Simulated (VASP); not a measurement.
Input of a VASP 6.6.1 run:

Contents of POSCAR:

```
MgS
1.0
    0.0000000000      2.6024618700      2.6024618700
    2.6024618700      0.0000000000      2.6024618700
    2.6024618700      2.6024618700      0.0000000000
Mg S
1 1
Direct
    0.0000000000      0.0000000000      0.0000000000
    0.5000000000      0.5000000000      0.5000000000
```

The input INCAR.step1:

```
ALGO = Normal
EDIFF = 1E-5
ENCUT = 520
GGA = PE
ISIF = 2
ISMEAR = -1
LASPH = T
LCHARG = F
LREAL = F
LWAVE = T
NBANDS = 11
NELM = 80
PREC = Accurate
SIGMA = 0.02
```

File INCAR.step2:

```
AEXX = 0.25
ALGO = Normal
EDIFF = 1E-6
ENCUT = 520
GGA = PE
ISIF = 2
ISMEAR = -1
ISTART = 1
LASPH = T
LCHARG = F
LHFCALC = T
LREAL = F
LWAVE = F
NBANDS = 11
NELM = 80
PREC = Accurate
PRECFOCK = Normal
SIGMA = 0.02
```

File KPOINTS:

```
k-points
0
Gamma
  8 8 8
```

Potentials or basis: VASP PAW PBE potentials, release 64 (Mg, S).

Launch:

```sh
$ cat potpaw_PBE.64/Mg/POTCAR potpaw_PBE.64/S/POTCAR > POTCAR
$ cp INCAR.step1 INCAR
$ mpirun -np 1 vasp_std > vasp.out
$ cp INCAR.step2 INCAR
$ mpirun -np 1 vasp_std > vasp.out
```

Problem. Estimate the pressure.

Solution. -0.8 GPa.

Problem. Predict the band gap on the k mesh.

Solution. 4.48 eV (least direct gap 5.49 eV).

Caveat: the PAW data sets were made with another functional, which shifts forces and pressure a little. A k mesh can miss the band edges.

The PBE0 single point behind this (2 atoms in its input) took 1.7 h of wall time on one MPI rank of Intel Xeon 8259CL. The host was shared with other jobs, which can slow a run.
